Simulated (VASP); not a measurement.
# Al2Cu: single point with r2SCAN

Crystal: Al2Cu.

```
Al Cu
1.0
    -2.02736    2.02736   -2.86699
    -2.02736   -2.02736    2.86699
    -0.81094    8.10943    5.73398
Al Cu
6 3
Direct
  0.81667 0.81667 0.91665
  0.28334 0.61667 0.24998
  0.55000 0.21667 0.58332
  0.18334 0.51667 0.74998
  0.65000 0.31667 0.08332
  0.91667 0.91667 0.41665
  0.50000 0.16667 0.83332
  0.96667 0.96667 0.16665
  0.23334 0.56667 0.49998
```

This cell differs from its parent crystal: the part above a cut slid along it.

| Quantity | Value |
| --- | --- |
| Program | VASP 6.6.1 |
| Task | single point |
| Functional | r2SCAN |
| Potentials or basis | VASP PAW PBE potentials, release 64 (Al, Cu) |
| Cutoff | 520 eV |
| k mesh | 13 × 13 × 5 |
| Occupations | gaussian, width 0.15 eV |
| Spin | no spin polarisation |

The pressure is 1.1 GPa. The largest force is 2.117 eV/Å and the band gap on the k mesh is zero (an odd number of electrons rules out a gap without spin polarisation).

Forces in eV/Å, atoms in the order of the input:
```
Al  -1.317 -1.644  0.207
Al   0.090 -0.079 -0.027
Al  -0.031 -0.021  0.001
Al  -0.090  0.079  0.027
Al   1.317  1.644 -0.207
Al   0.031  0.021 -0.001
Cu  -0.199  0.225  0.162
Cu   0.199 -0.225 -0.162
Cu   0.000  0.000  0.000
```

Stress tensor (GPa, compression positive):
```
 1.52  4.26  2.05
 4.26  2.82 -1.38
 2.05 -1.38 -1.09
```

Levels at points of the mesh, in eV from the Fermi level:
```csv
k point,band 24,band 25,band 26,band 27,band 28,band 29
"(0.00, 0.00, 0.00)",1.21,2.27,2.60,2.89,3.05,3.13
```

It took 23 min on 4 MPI ranks on AMD EPYC 9R45 96-Core Processor (Zen 5), on a shared host, peak memory 1.5 GiB a rank.

Caveat: the cell differs from its parent crystal (the part above a cut slid along it); the PAW data sets were made with another functional, which shifts forces and pressure a little.
